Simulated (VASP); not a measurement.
# CF4 in VASP: single point with PBE+D3(BJ)

Aim: the single point of CF4 with PBE+D3(BJ).

Program: VASP 6.6.1. These are calculated values, not measurements. Logs are shortened: lines on timing, memory, paths and dates and some standing lists are left out, and cuts for length are marked.

### 1 The cell of the first run

The cell holds a disordered packing, 30 atoms: a = 8.437 Å, b = 8.437 Å, c = 8.437 Å, α = 90.00°, β = 90.00°, γ = 90.00°.

### 2 Single point, PBE+D3(BJ)

Input file INCAR:

```
SYSTEM = CF4
  ALGO = Normal
  EDIFF = 1E-6
  ENCUT = 1010
  GGA = PE
  GGA_COMPAT = .FALSE.
  ISIF = 2
  ISMEAR = -1
  IVDW = 12
  LASPH = .TRUE.
  LCHARG = .FALSE.
  LREAL = Auto
  LWAVE = .FALSE.
  NBANDS = 117
  NELM = 120
  PREC = Accurate
  SIGMA = 0.05
```

Input file KPOINTS:

```
k-points
0
G
  1 1 1
  0 0 0
```

Input file POSCAR:

```
CF4
1.0
    8.4371370000      0.0000000000      0.0000000000
    0.0000000000      8.4371370000      0.0000000000
    0.0000000000      0.0000000000      8.4371370000
C F
6 24
Direct
    0.8124284946      0.7270081697      0.8608958235
    0.7448151825      0.4987193875      0.4211370428
    0.4747671454      0.3388238953      0.8895620405
    0.2117651543      0.2018449106      0.4820559086
    0.4699393531      0.8902228129      0.1890151182
    0.9678904677      0.2305010526      0.9927686631
    0.8512784765      0.8809313568      0.8557683499
    0.8248615157      0.6745664675      1.0104383421
    0.6635831034      0.7087537294      0.8092410908
    0.9105747790      0.6440824141      0.7679046516
    0.7595589069      0.6542236431      0.3924717290
    0.8818539219      0.4427566800      0.4784797008
    0.6291255113      0.4755687072      0.5269828696
    0.7088328412      0.4225829652      0.2869864387
    0.5839946609      0.4059959569      0.9825657340
    0.3740687568      0.2556305218      0.9790676877
    0.3955917669      0.4516127292      0.8113484382
    0.5452519074      0.2421058614      0.7857886646
    0.2944411352      0.2860925079      0.3761887263
    0.1639379230      0.2969059299      0.5993134079
    0.0854256111      0.1372133212      0.4114012896
    0.3034139393      0.0870163188      0.5416041626
    0.5550313185      0.9532974972      0.0711993470
    0.4636876599      0.7328645000      0.1710834569
    0.5378353278      0.9253746787      0.3275356623
    0.3229202582      0.9492499013      0.1855573496
    1.0394420304      0.3475803186      1.0731240597
    0.8546151685      0.1666273324      1.0829152033
    0.9035553241      0.2892870219      0.8598306436
    1.0740698585      0.1187092109      0.9549121974
```

Potentials or basis: VASP PAW PBE potentials, release 64 (C_h, F_h).

Launch:

```sh
cat potpaw_PBE.64/C_h/POTCAR potpaw_PBE.64/F_h/POTCAR > POTCAR
mpirun -np 1 vasp_gam > vasp.out
```

OUTCAR:

```text
SYSTEM = CF4
   EDIFF = 1E-6
   ENCUT = 1010
   GGA = PE
   ISIF = 2
   ISMEAR = -1
   IVDW = 12
   LASPH = .TRUE.
   LREAL = Auto
   NELM = 120
   PREC = Accurate
 IVDW          = 12

 ion  position               nearest neighbor table
   1  0.812  0.727  0.861-   9 1.34  10 1.34   7 1.34   8 1.34
   2  0.745  0.499  0.421-  14 1.34  13 1.34  12 1.34  11 1.34
   3  0.475  0.339  0.890-  16 1.34  18 1.34  15 1.34  17 1.34
   4  0.212  0.202  0.482-  20 1.34  21 1.34  22 1.34  19 1.34
   5  0.470  0.890  0.189-  25 1.33  23 1.34  26 1.34  24 1.34
   6  0.968  0.231  0.993-  28 1.34  30 1.34  29 1.34  27 1.34
   7  0.851  0.881  0.856-   1 1.34
   8  0.825  0.675  0.010-   1 1.34
   9  0.664  0.709  0.809-   1 1.34
  10  0.911  0.644  0.768-   1 1.34
  11  0.760  0.654  0.392-   2 1.34
  12  0.882  0.443  0.478-   2 1.34
[... 16 lines left out ...]
  29  0.904  0.289  0.860-   6 1.34
  30  0.074  0.119  0.955-   6 1.34

  LATTYP: Found a simple cubic cell.
 ALAT       =     8.4371370000

  Lattice vectors:

 A1 = (   8.4371370000,   0.0000000000,   0.0000000000)
 A2 = (   0.0000000000,   8.4371370000,   0.0000000000)
 A3 = (   0.0000000000,   0.0000000000,   8.4371370000)

Analysis of symmetry for initial positions (statically):
=====================================================================
 Subroutine PRICEL returns:
 Original cell was already a primitive cell.

 Routine SETGRP: Setting up the symmetry group for a
 simple cubic supercell.

 Subroutine GETGRP returns: Found  1 space group operations
 (whereof  1 operations were pure point group operations)
 out of a pool of 48 trial point group operations.

The static configuration has the point symmetry C_1 .

Analysis of symmetry for dynamics (positions and initial velocities):
=====================================================================
 Subroutine PRICEL returns:
 Original cell was already a primitive cell.

 Routine SETGRP: Setting up the symmetry group for a
 simple cubic supercell.

 Subroutine GETGRP returns: Found  1 space group operations
 (whereof  1 operations were pure point group operations)
 out of a pool of 48 trial point group operations.

The dynamic configuration has the point symmetry C_1 .

 Subroutine INISYM returns: Found  1 space group operations
 (whereof  1 operations are pure point group operations),
 and found     1 'primitive' translations

----------------------------------------------------------------------------------------
[... 131 lines left out ...]
   ISIF   =      2    stress and relaxation
   ISYM   =      2    0-nonsym 1-usesym 2-fastsym
   POTIM  = 0.5000    time-step for ionic-motion
   TEBEG  =    0.0;   TEEND  =   0.0 temperature during run
   PSTRESS=    0.0 pullay stress
   NELECT =     192.0000    total number of electrons
   NUPDOWN=      -1.0000    fix difference up-down
   EMIN   =  10.00;   EMAX   =-10.00  energy-range for DOS
   EFERMI =   0.00;   METHOD = LEGACY
   ISMEAR =    -1;   SIGMA  =   0.05  broadening in eV -4-tet -1-fermi 0-gaus
   EFERMI_NEDOS =   21; number of points for ismear=-14 and -15
   IALGO  =     38    algorithm
   IMIX   =      4    mixing-type and parameters
     AMIX     =   0.40;   BMIX     =  1.00
     AMIX_MAG =   1.60;   BMIX_MAG =  1.00
  volume/ion in A,a.u.               =      20.02       135.10
  Fermi-wavevector in a.u.,A,eV,Ry     =   1.119387  2.115334 17.048461  1.253027
  Thomas-Fermi vector in A             =   2.256025
   LORBIT       =      0    0 simple, 1 ext, 2 COOP (PROOUT), +10 PAW based schemes
   GGA     = PE    functional components
   LHFCALC =     F    Hartree Fock is set to
   AEXX    =    0.0000 exact exchange contribution
   IVDW    =    12    specifies the selected vdW correction
   LEPSILON=     F    determine dielectric tensor
   LRPA    =     F    only Hartree local field effects (RPA)
 non-spin polarized calculation
  energy-cutoff  :     1010.00
  volume of cell :      600.60
 maximum number of plane-waves:     21862
 NGX is ok and might be reduce to    90
   NGX = 43   NGY = 43   NGZ = 43

 number of electron     192.0000004 magnetization

 Free energy of the ion-electron system (eV)
  ---------------------------------------------------
  ext. energy  EPLUGINS =         0.00000000
  ---------------------------------------------------
  free energy    TOTEN  =      -155.83502266 eV

  energy without entropy =     -155.83502266  energy(sigma->0) =     -155.83502266

 E-fermi :  -4.9350     XC(G=0):  -6.1824

 val. band max:       -6.2748954673   @ k =   0.0000   0.0000   0.0000
 cond. band min:       2.4866902336   @ k =   0.0000   0.0000   0.0000
 fundamental gap:      8.7615857009
 Fermi energy:        -4.9350150372

 k-point     1 :       0.0000    0.0000    0.0000
  band No.  band energies     occupation
      1     -30.7222      2.00000
      2     -30.6701      2.00000
      3     -30.6537      2.00000
      4     -30.6444      2.00000
      5     -30.6331      2.00000
      6     -30.5775      2.00000
[... 100 lines left out ...]
    107       6.1908      0.00000
    108       6.2184      0.00000
 [bands above 108 left out]

------------------------ aborting loop because EDIFF is reached ----------------------------------------

 Edisp (eV)   -0.82925

 E8    (eV) :    -0.1911

  FORCE on cell =-STRESS in cart. coord.  units (eV):
  Direction    XX          YY          ZZ          XY          YZ          ZX
  --------------------------------------------------------------------------------------
  -------------------------------------------------------------------------------------
  Total       0.39650    -0.27115    -0.14895     0.12317     0.15392    -0.23242
  in kB       1.05772    -0.72334    -0.39733     0.32856     0.41060    -0.62001
  external pressure =       -0.02 kB  Pullay stress =        0.00 kB

 VOLUME and BASIS-vectors are now :
 -----------------------------------------------------------------------------
  energy-cutoff  :     1010.00
  volume of cell :      600.60
      direct lattice vectors                 reciprocal lattice vectors
     8.437137000  0.000000000  0.000000000     0.118523618  0.000000000  0.000000000
     0.000000000  8.437137000  0.000000000     0.000000000  0.118523618  0.000000000
     0.000000000  0.000000000  8.437137000     0.000000000  0.000000000  0.118523618

 POSITION                                       TOTAL-FORCE (eV/Angst)
 -----------------------------------------------------------------------------------
      6.85457      6.13387      7.26350         0.020325      0.040274      0.045969
      6.28411      4.20776      3.55319         0.052757      0.010030      0.000798
      4.00568      2.85870      7.50536        -0.006482      0.006518      0.025968
      1.78669      1.70299      4.06717         0.010102     -0.010626     -0.006257
      3.96494      7.51093      1.59475        -0.005386     -0.010941      0.006842
      8.16622      1.94477      8.37613         0.060932      0.027990     -0.059027
[... 22 lines left out ...]
      7.62342      2.44075      7.25451         0.088346     -0.057187      0.125146
      0.62494      1.00157      8.05673        -0.069978      0.119365      0.032144
 -----------------------------------------------------------------------------------
    total drift:                               -0.003415     -0.006728      0.000279

  FREE ENERGIE OF THE ION-ELECTRON SYSTEM (eV)
  ---------------------------------------------------
  free  energy   TOTEN  =      -156.6642717293 eV

  energy  without entropy=     -156.6642717293  energy(sigma->0) =     -156.66427173
```

stdout:

```text
POSCAR found type information on POSCAR C F
 POSCAR found :  2 types and      30 ions
 scaLAPACK will be used
 LDA part: xc-table for (Slater+PW92), standard interpolation
 POSCAR, INCAR and KPOINTS ok, starting setup
 FFT: planning ... GRIDC
 FFT: planning ... GRID_SOFT
 FFT: planning ... GRID
 WAVECAR not read
 entering main loop
```

Run time: 5.8 min. Hardware: 1 thread of Intel Xeon Platinum 8375C at 2.90GHz (Ice Lake), shared host; peak memory 1.2 GiB.

Results:

```
Free energy                : -156.6643 eV
Pressure                   : 0.0 GPa
Largest force              : 0.168 eV/Å
Dispersion energy per atom : -0.028 eV
```

Forces in eV/Å, atoms in the order of the input:
```
C    0.020  0.040  0.046
C    0.053  0.010  0.001
C   -0.006  0.007  0.026
C    0.010 -0.011 -0.006
C   -0.005 -0.011  0.007
C    0.061  0.028 -0.059
F   -0.020 -0.150 -0.036
F   -0.049  0.064 -0.147
F    0.059  0.018  0.072
F    0.010  0.068  0.032
F    0.010 -0.088 -0.006
F   -0.106  0.023 -0.030
F    0.018  0.000  0.015
F    0.021  0.052  0.025
F    0.008  0.006 -0.009
F    0.004  0.011  0.013
F   -0.028  0.030  0.005
F    0.024 -0.034 -0.023
F    0.010 -0.002 -0.017
F   -0.012  0.014  0.030
F   -0.015 -0.009 -0.021
F    0.006 -0.014  0.013
F    0.031  0.022 -0.055
F   -0.005 -0.060  0.005
F    0.028  0.012  0.044
F   -0.055  0.017 -0.012
F   -0.049 -0.093 -0.092
F   -0.041 -0.010  0.024
F    0.088 -0.057  0.125
F   -0.070  0.119  0.032
```

Stress tensor (GPa, compression positive):
```
 0.11  0.03 -0.06
 0.03 -0.07  0.04
-0.06  0.04 -0.04
```

Levels at points of the mesh, in eV from the Fermi level:
```csv
k point,band 93,band 94,band 95,band 96,band 97,band 98,band 99,band 100
"(0.00, 0.00, 0.00)",-1.43,-1.42,-1.39,-1.34,7.42,9.37,9.56,9.62
```

Caveat: the k points lie up to 0.74 Å⁻¹ apart.
